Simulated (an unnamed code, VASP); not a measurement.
**C in VASP and in the unnamed code**

INCAR

```
PREC = Accurate
ENCUT = 600
EDIFF = 1E-6
ISMEAR = -1
SIGMA = 0.1
LREAL = F
LASPH = T
NELM = 100
ALGO = Normal
ISIF = 3
LWAVE = F
LCHARG = F
GGA = RP
IBRION = 2
NSW = 80
EDIFFG = -0.01
```

KPOINTS

```
Automatic mesh
0
Gamma
  16 16 16
```

Contents of POSCAR:

```
C
1.0
    1.9260827495      0.0000000000      0.0000000000
    0.0000000000      1.9260827495      0.0000000000
    0.0000000000      0.0000000000      1.9260827495
C
1
Direct
    0.0000000000      0.0000000000      0.0000000000
```

Input for the unnamed code:

```yaml
crystal:
  lattice:
    - [1.9260827495, 0.0, 0.0]
    - [0.0, 1.9260827495, 0.0]
    - [0.0, 0.0, 1.9260827495]
  atoms:
    - { symbol: C, position: [0.0, 0.0, 0.0] }
hamiltonian:
  xc: rpbe
  pseudopotentials:
    kind: paw
    paw:
      C: "pseudopotentials/C.paw"
basis:
  ecutwfc: 420
  fft_grid_basis: typed
kpoints:
  mp_grid: { grid: [16, 16, 16], shift: [0, 0, 0] }
magnetization:
  spin_polarized: false
scf:
  occupations: { method: fermi_dirac, width: 0.1 }
relax:
  max_steps: 60
  f_tol: 0.01
  cell: {}
```

Alike in both runs: task relaxation of cell and atoms; functional RPBE; k mesh 16 × 16 × 16; occupations fermi-dirac, width 0.1 eV; no spin polarisation.

```csv
,VASP,unnamed code
version,VASP 6.6.1,unnamed code
potentials or method,"VASP PAW PBE potentials, release 64 (C), cutoff 600 eV","plane waves (420 eV) with PAW, scalar-relativistic"
valence electrons in the cell,4,4
```

|  | VASP | unnamed code | unnamed code less VASP |
| --- | --- | --- | --- |
| relaxed volume (Å³/atom) | 5.61 | 5.62 | +0.011 |
| relaxed cell length with the largest relative difference (Å) | 1.777 | 1.778 | +0.0012 |

VASP's potentials were made for PBE, not for RPBE.

Noted on VASP's run: the volume moved by over 15 %.

Run times:

- unnamed code: 3.6 s of wall time on 2 threads of an Arm Neoverse V1.

Each run was timed once on a host shared with other jobs, which can slow it. The unnamed code's time covers its whole relaxation, of 8 steps. The unnamed code was a development build. These times show the scale of the cost.
